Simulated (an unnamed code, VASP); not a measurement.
**One calculation of SbAs2, two programs**

```xyz
3
Lattice="3.7444 0.0000 0.0000 0.0000 3.7444 0.0000 0.0000 0.0000 31.0011" Properties=species:S:1:pos:R:3 pbc="T T T"
Sb    0.0000    0.0000    8.5000
As    0.0000    1.8722    6.6996
As    1.8722    0.0000   10.3004
```

Alike in both runs: task single point; functional PBE; k mesh 12 × 12 × 1; occupations gaussian, width 0.1 eV; no spin polarisation.

|  | VASP | unnamed code |
| --- | --- | --- |
| version | VASP 6.6.1 | unnamed code |
| potentials or method | VASP PAW PBE potentials, release 64 (Sb, As) | scalar-relativistic, plane waves, PAW |
| plane-wave cutoff (eV) | 520 | 420 |
| valence electrons in the cell | 15 | 45 |

|  | VASP | unnamed code | unnamed code less VASP |
| --- | --- | --- | --- |
| gap on the k mesh at the Fermi level (eV) | none | none | - |
| rms of the force components (eV/Å) | 0.022 | 0.000 | -0.0216 |

Atom by atom the forces differ by 0.022 eV/Å (rms over components). A gap of «none» marks a metal or a gap that the smearing closes. VASP's potentials hold 15 valence electrons a cell and the unnamed code's 45, so a difference there can come from the potentials and not from the codes.

Neither program's run includes spin-orbit coupling.

Time and hardware:

|  | VASP | unnamed code |
| --- | --- | --- |
| wall time | not given | 136 s |
| run on | 1 core | 1 thread |
| processor | Intel Xeon 6975P-C (Granite Rapids) | Arm Neoverse V2 |
| launch command | `mpirun -np 1 vasp_std > vasp.out` | `dft run input.yaml --threads 1 --pin off --max-ram 2048MiB --backend cpu --events-out ev --progress --plain --runs-dir out` |

Each time is that of a single run on a shared host, so it is rough. A time includes anything else that the run computed. The unnamed code was a development build. These times show the scale of the cost.
